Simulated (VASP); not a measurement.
**Tb4WO: relaxation of cell and atoms with PBE**

Tb4WO:

```xyz
6
Lattice="3.4991 0.0000 0.0000 -1.7495 3.0303 0.0000 0.0000 0.0000 13.2459" Properties=species:S:1:pos:R:3 pbc="T T T"
Tb    0.0000    2.0202   11.6303
Tb    0.0000    2.0202    4.9185
Tb    1.7495    1.0101    8.3275
Tb    1.7495    1.0101    1.6156
W     0.0000    0.0000    6.6230
O     0.0000    0.0000    0.0000
```

The cell was generated, and may not be a known phase.

```yaml
Program: VASP 6.6.1
Task: relaxation of cell and atoms
Functional: PBE
Potentials_or_basis: VASP PAW PBE potentials, release 64 (Tb_3, W_sv, O), 4f in core
Cutoff: 600 eV
k_mesh: 5 × 5 × 2
Occupations: gaussian, width 0.2 eV
Spin: no spin polarisation
Dipole_correction: no
Further_INCAR_settings: ALGO = Normal; EDIFF = 1e-07; IBRION = 2; EDIFFG = -0.08; NSW = 36; ISIF = 3
```

The relaxed volume is 23.36 Å³/atom and the relaxed cell is a = 3.478 Å, b = 3.478 Å, c = 13.382 Å, α = 90.00°, β = 90.00°, γ = 120.00°. The space group after relaxing (to 0.1 Å) is P-3m1 (No. 164), the energy gained by relaxing is 317.3 meV/atom and the ionic steps are 10. The pressure after relaxing is 0.2 GPa and the largest force after relaxing is 0.067 eV/Å. The band gap on the k mesh is zero (bands 28 and 29 overlap by 0.09 eV).

Forces on the atoms (eV/Å):
```
Tb   0.000  0.000  0.013
Tb   0.000  0.000  0.067
Tb   0.000  0.000 -0.067
Tb   0.000  0.000 -0.013
W    0.000  0.000  0.000
O    0.000  0.000  0.000
```

Step by step:
| step | energy change (eV) | largest force (eV/Å) | pressure (GPa) | volume (Å³) |
| --- | --- | --- | --- | --- |
| 1 | 0.0000 | 4.0757 | 7.36 | 140.45 |
| 2 | -0.8282 | 1.2361 | -6.77 | 163.46 |
| 3 | -0.9146 | 1.2823 | -4.12 | 157.12 |
| 4 | -1.4763 | 1.0049 | -2.41 | 148.72 |
| 5 | -1.8438 | 0.2864 | 2.86 | 135.35 |
| 6 | -1.8485 | 0.3581 | 2.11 | 136.70 |
| 7 | -1.8966 | 0.2073 | -0.65 | 141.25 |
| 8 | -1.8983 | 0.2128 | -0.24 | 140.51 |
| 9 | -1.9033 | 0.0802 | 0.06 | 140.27 |
| 10 | -1.9038 | 0.0672 | 0.24 | 140.15 |

Final structure:
```
CELL_PARAMETERS angstrom
3.47757 0.00000 0.00000
-1.73879 3.01166 0.00000
0.00000 0.00000 13.38202
ATOMIC_POSITIONS crystal
Tb 0.33333 0.66667 0.89738
Tb 0.33333 0.66667 0.33649
Tb 0.66667 0.33333 0.66351
Tb 0.66667 0.33333 0.10262
W 0.00000 0.00000 0.50000
O 0.00000 0.00000 0.00000
```

Levels at points of the mesh, in eV from the Fermi level:
```csv
k point,band 26,band 27,band 28,band 29,band 30,band 31
"(0.00, 0.00, 0.00)",-0.43,-0.43,0.02,0.02,0.57,1.11
"(0.00, 0.00, 0.50)",-0.42,-0.42,0.02,0.02,0.80,0.96
```

It took 11 min on 1 thread of AMD EPYC 7R43 64-Core Processor (Zen 3) (shared host), peak memory 0.31 GiB.

Caveat: the k points lie up to 0.42 Å⁻¹ apart in the final cell; spin-orbit coupling is left out, which moves the levels of the heavy elements; the 4f electrons are frozen in the core, so they carry no moment and show no levels; the run has no spin polarisation; the relaxation stopped at a loose force limit of 0.08 eV/Å, so its end isn't a converged minimum. With open d or f shells a metallic result of PBE can be an artefact of self-interaction; +U or a hybrid may open a gap.
